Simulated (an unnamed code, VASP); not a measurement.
**MgTl in VASP and in the unnamed code**

```xyz
2
Lattice="3.6350 0.0364 0.0364 0.0364 3.6350 0.0364 0.0364 0.0364 3.6350" Properties=species:S:1:pos:R:3 pbc="T T T"
Mg    0.0000    0.0000    0.0000
Tl    1.8538    1.8538    1.8538
```

Change from the starting cell: equal xy, yz and zx shear strains of +2 %, crystal datasets.

Alike in both runs: task electric field gradients; functional LDA; k mesh 9 × 9 × 9; occupations fermi-dirac, width 0.05 eV; no spin polarisation.

```csv
,VASP,unnamed code
version,VASP 6.6.1,unnamed code
potentials or method,"VASP PAW LDA potentials, release 64 (Mg, Tl_d), cutoff 520 eV","all-electron PAW with datasets made for the crystal, scalar-relativistic"
```

|  | VASP | unnamed code | unnamed code less VASP |
| --- | --- | --- | --- |
| pressure (GPa) | -2.7 | -2.4 | +0.28 |
| traceless stress, the component that is largest in VASP (GPa) | 0.09 | 0.08 | -0.005 |
| size of Vzz on the site where it differs most (V/Å²) | 40.2 | 35.2 | -4.97 |

LDA's correlation is that of Perdew and Zunger in VASP and of Perdew and Wang (1992) in the unnamed code. The unnamed code ran all-electron here, and VASP with PAW potentials.

Neither program's run includes spin-orbit coupling.

How long it took:

- unnamed code: 9.3 s of wall time on 1 thread of an Arm Neoverse V1, started by `dft run input.yaml --threads 1 --pin off --max-ram 3072MiB --backend cpu --events-out ev --progress --plain --runs-dir out`.

Each time is that of a single run on a host shared with other jobs, which can slow it. A run may also have computed things that aren't shown. The unnamed code was a development build. These times show the scale of the cost.
